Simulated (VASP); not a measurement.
# SrTiO3 (Pm-3m) in VASP: single point with PBE+U

Aim: the single point of SrTiO3 with PBE+U.

All numbers are computed with VASP 6.6.1; they aren't measurements. Logs are shortened: lines on timing, memory, paths and dates and some standing lists are left out, and cuts for length are marked.

### 1 The cell of the first run

It takes space group Pm-3m (No. 221, cubic). The conventional cell has a = 3.936 Å, b = 3.936 Å, c = 3.936 Å, α = 90.00°, β = 90.00°, γ = 90.00°. Within 3.7 Å of Sr (site symmetry m-3m) lie 12 O at 2.78 Å and 8 Ti at 3.41 Å. Within 2.6 Å of Ti (site symmetry m-3m) lie 6 O at 1.97 Å. Within 2.6 Å of O (site symmetry 4/mmm) lie 2 Ti at 1.97 Å.

### 2 Single point, PBE+U

INCAR reads:

```
PREC = Accurate ; ENCUT = 600
EDIFF = 1E-6 ; ISMEAR = 0
SIGMA = 0.05 ; LREAL = False
LASPH = True ; NELM = 200
ALGO = Normal ; ISIF = 2
LWAVE = False ; LCHARG = False
LMAXMIX = 4 ; LDAU = True
LDAUTYPE = 2 ; LDAUL = -1 2 -1
LDAUU = 0 4 0 ; LDAUJ = 0 0 0
LDAUPRINT = 1 ; GGA = PE
NBANDS = 28 ; GGA_COMPAT = False
```

KPOINTS reads:

```
regular mesh
0
Gamma
  8 8 8
```

POSCAR reads:

```
SrTiO3
1.0
    3.9364035669      0.0000000000      0.0000000000
    0.0000000000      3.9364035669      0.0000000000
    0.0000000000      0.0000000000      3.9364035669
Sr Ti O
1 1 3
Direct
    0.0000000000      0.0000000000      0.0000000000
    0.5000000000      0.5000000000      0.5000000000
    0.0000000000      0.5000000000      0.5000000000
    0.5000000000      0.0000000000      0.5000000000
    0.5000000000      0.5000000000      0.0000000000
```

Potentials or basis: VASP PAW PBE potentials, release 64 (Sr_sv, Ti_sv, O).

Command:

```console
$ cat potpaw_PBE.64/Sr_sv/POTCAR potpaw_PBE.64/Ti_sv/POTCAR potpaw_PBE.64/O/POTCAR > POTCAR
$ mpirun -np 1 vasp_std > vasp.out
```

OUTCAR:

```text
PREC = Accurate
   ENCUT = 600
   EDIFF = 1E-6
   ISMEAR = 0
   LREAL = False
   LASPH = True
   NELM = 200
   ISIF = 2
   GGA = PE

 ion  position               nearest neighbor table
   1  0.000  0.000  0.000-   3 2.78   4 2.78   5 2.78   3 2.78   4 2.78   3 2.78   5 2.78   3 2.78
                             4 2.78   5 2.78   4 2.78   5 2.78   2 3.41   2 3.41   2 3.41   2 3.41
   2  0.500  0.500  0.500-   3 1.97   4 1.97   5 1.97   5 1.97   4 1.97   3 1.97   1 3.41   1 3.41
                             1 3.41   1 3.41   1 3.41   1 3.41   1 3.41   1 3.41
   3  0.000  0.500  0.500-   2 1.97   2 1.97   1 2.78   1 2.78   1 2.78   1 2.78
   4  0.500  0.000  0.500-   2 1.97   2 1.97   1 2.78   1 2.78   1 2.78   1 2.78
   5  0.500  0.500  0.000-   2 1.97   2 1.97   1 2.78   1 2.78   1 2.78   1 2.78

  LATTYP: Found a simple cubic cell.
 ALAT       =     3.9364035669

  Lattice vectors:

 A1 = (   3.9364035669,   0.0000000000,   0.0000000000)
 A2 = (   0.0000000000,   3.9364035669,   0.0000000000)
 A3 = (   0.0000000000,   0.0000000000,   3.9364035669)

Analysis of symmetry for initial positions (statically):
=====================================================================
 Subroutine PRICEL returns:
 Original cell was already a primitive cell.

 Routine SETGRP: Setting up the symmetry group for a
 simple cubic supercell.

 Subroutine GETGRP returns: Found 48 space group operations
 (whereof 48 operations were pure point group operations)
 out of a pool of 48 trial point group operations.

The static configuration has the point symmetry O_h .

Analysis of symmetry for dynamics (positions and initial velocities):
=====================================================================
 Subroutine PRICEL returns:
 Original cell was already a primitive cell.

 Routine SETGRP: Setting up the symmetry group for a
 simple cubic supercell.

 Subroutine GETGRP returns: Found 48 space group operations
 (whereof 48 operations were pure point group operations)
 out of a pool of 48 trial point group operations.

The dynamic configuration has the point symmetry O_h .

[... 162 lines left out ...]
  0.0000  0.1025 -0.0000 -0.0000  0.0000
 -0.0000 -0.0000  0.2495 -0.0000 -0.0000
 -0.0000 -0.0000 -0.0000  0.1025  0.0000
 -0.0000  0.0000 -0.0000  0.0000  0.2495

 occupancies and eigenvectors

  o =  0.1025  v =  0.0000  0.6919 -0.0000 -0.7220  0.0000  0.0000  0.0000  0.0000  0.0000  0.0000      0.0000  0.0000  0.0000  0.0000  0.0000  0.0000  0.0000  0.0000  0.0000  0.0000
  o =  0.1025  v =  0.0000  0.0000  0.0000  0.0000  0.0000  0.0000  0.6919 -0.0000 -0.7220  0.0000      0.0000  0.0000  0.0000  0.0000  0.0000  0.0000  0.0000  0.0000  0.0000  0.0000
  o =  0.1025  v =  0.0000  0.7220 -0.0000  0.6919  0.0000  0.0000  0.0000  0.0000  0.0000  0.0000      0.0000  0.0000  0.0000  0.0000  0.0000  0.0000  0.0000  0.0000  0.0000  0.0000
  o =  0.1025  v =  0.0000  0.0000  0.0000  0.0000  0.0000  0.0000  0.7220 -0.0000  0.6919  0.0000      0.0000  0.0000  0.0000  0.0000  0.0000  0.0000  0.0000  0.0000  0.0000  0.0000
  o =  0.1025  v =  0.0000  0.0000  0.0000  0.0000  0.0000  1.0000  0.0000  0.0000  0.0000  0.0000      0.0000  0.0000  0.0000  0.0000  0.0000  0.0000  0.0000  0.0000  0.0000  0.0000
  o =  0.1025  v =  1.0000  0.0000  0.0000  0.0000  0.0000  0.0000  0.0000  0.0000  0.0000  0.0000      0.0000  0.0000  0.0000  0.0000  0.0000  0.0000  0.0000  0.0000  0.0000  0.0000
  o =  0.2495  v =  0.0000  0.0000  0.0000  0.0000  0.0000  0.0000 -0.0000 -0.9998  0.0000 -0.0222      0.0000  0.0000  0.0000  0.0000  0.0000  0.0000  0.0000  0.0000  0.0000  0.0000
  o =  0.2495  v =  0.0000 -0.0000 -0.9998  0.0000 -0.0222  0.0000  0.0000  0.0000  0.0000  0.0000      0.0000  0.0000  0.0000  0.0000  0.0000  0.0000  0.0000  0.0000  0.0000  0.0000
  o =  0.2495  v =  0.0000 -0.0000 -0.0222 -0.0000  0.9998  0.0000  0.0000  0.0000  0.0000  0.0000      0.0000  0.0000  0.0000  0.0000  0.0000  0.0000  0.0000  0.0000  0.0000  0.0000
  o =  0.2495  v =  0.0000  0.0000  0.0000  0.0000  0.0000  0.0000 -0.0000 -0.0222 -0.0000  0.9998      0.0000  0.0000  0.0000  0.0000  0.0000  0.0000  0.0000  0.0000  0.0000  0.0000

 number of electron      39.9999974 magnetization

 Free energy of the ion-electron system (eV)
  ---------------------------------------------------
  ext. energy  EPLUGINS =         0.00000000
  ---------------------------------------------------
  free energy    TOTEN  =       -37.40010474 eV

  energy without entropy =      -37.40010474  energy(sigma->0) =      -37.40010474

 E-fermi :   4.3840     XC(G=0): -11.1523

 val. band max:        4.1040390299   @ k =   0.5000   0.5000   0.5000
 cond. band min:       6.4320126940   @ k =   0.0000   0.0000   0.0000
 fundamental gap:      2.3279736640
 Fermi energy:         4.3840359706

 k-point     1 :       0.0000    0.0000    0.0000
  band No.  band energies     occupation
      1     -53.5049      2.00000
      2     -29.6872      2.00000
      3     -29.6872      2.00000
      4     -29.6872      2.00000
      5     -28.7566      2.00000
      6     -13.3016      2.00000
[... 733 lines left out ...]
     27      12.2297      0.00000
     28      12.7028      0.00000

 [... further k-points ...]

------------------------ aborting loop because EDIFF is reached ----------------------------------------

  FORCE on cell =-STRESS in cart. coord.  units (eV):
  Direction    XX          YY          ZZ          XY          YZ          ZX
  --------------------------------------------------------------------------------------
  -------------------------------------------------------------------------------------
  Total        1.5177376      1.5177376      1.5177376      0.0000000      0.0000000     -0.0000000
  in kB       39.8665283     39.8665283     39.8665283      0.0000000      0.0000000     -0.0000000
  external PRESSURE =      39.8665283 kB  Pullay stress =       0.0000000 kB

 VOLUME and BASIS-vectors are now :
 -----------------------------------------------------------------------------
  energy-cutoff  :      600.00
  volume of cell :       61.00
      direct lattice vectors                 reciprocal lattice vectors
     3.936403567  0.000000000  0.000000000     0.254038993  0.000000000  0.000000000
     0.000000000  3.936403567  0.000000000     0.000000000  0.254038993  0.000000000
     0.000000000  0.000000000  3.936403567     0.000000000  0.000000000  0.254038993

 POSITION                                       TOTAL-FORCE (eV/Angst)
 -----------------------------------------------------------------------------------
      0.00000      0.00000      0.00000         0.000000      0.000000      0.000000
      1.96820      1.96820      1.96820         0.000000      0.000000      0.000000
      0.00000      1.96820      1.96820         0.000000      0.000000      0.000000
      1.96820      0.00000      1.96820         0.000000      0.000000      0.000000
      1.96820      1.96820      0.00000         0.000000      0.000000      0.000000
 -----------------------------------------------------------------------------------
    total drift:                                0.000000     -0.000000     -0.000000

  FREE ENERGIE OF THE ION-ELECTRON SYSTEM (eV)
  ---------------------------------------------------
  free  energy   TOTEN  =       -37.4001047436 eV

  energy  without entropy=      -37.4001047436  energy(sigma->0) =      -37.40010474
```

Wall time 96 s (1 thread of Intel Xeon 8481C, shared host); peak memory 0.22 GiB.

Results:

| Property | Result |
| --- | --- |
| Free energy | -37.4001 eV |
| Pressure | 4.0 GPa |
| Band gap on the k mesh | 2.33 eV (least direct gap 2.76 eV) |

Levels at points of the mesh, in eV from the valence-band top:
| k point | band 18 | band 19 | band 20 | band 21 | band 22 | band 23 |
| --- | --- | --- | --- | --- | --- | --- |
| (0.00, 0.00, 0.00) | -0.43 | -0.43 | -0.43 | 2.33 | 2.33 | 2.33 |
| (0.50, 0.00, 0.00) | -1.93 | -0.80 | -0.80 | 2.52 | 4.13 | 4.13 |
| (0.50, 0.50, 0.00) | -1.57 | -1.57 | -0.09 | 4.14 | 4.14 | 4.61 |
| (0.50, 0.50, 0.50) | 0.00 | 0.00 | 0.00 | 4.81 | 4.81 | 4.81 |

Eigenvalues of the final occupation matrices:
```tsv
site	spin	trace	eigenvalues
site 2 d	1	0.81	0.10 0.10 0.10 0.25 0.25
site 2 d	2	0.81	0.10 0.10 0.10 0.25 0.25
```

Caveat: the cell stands under pressure.
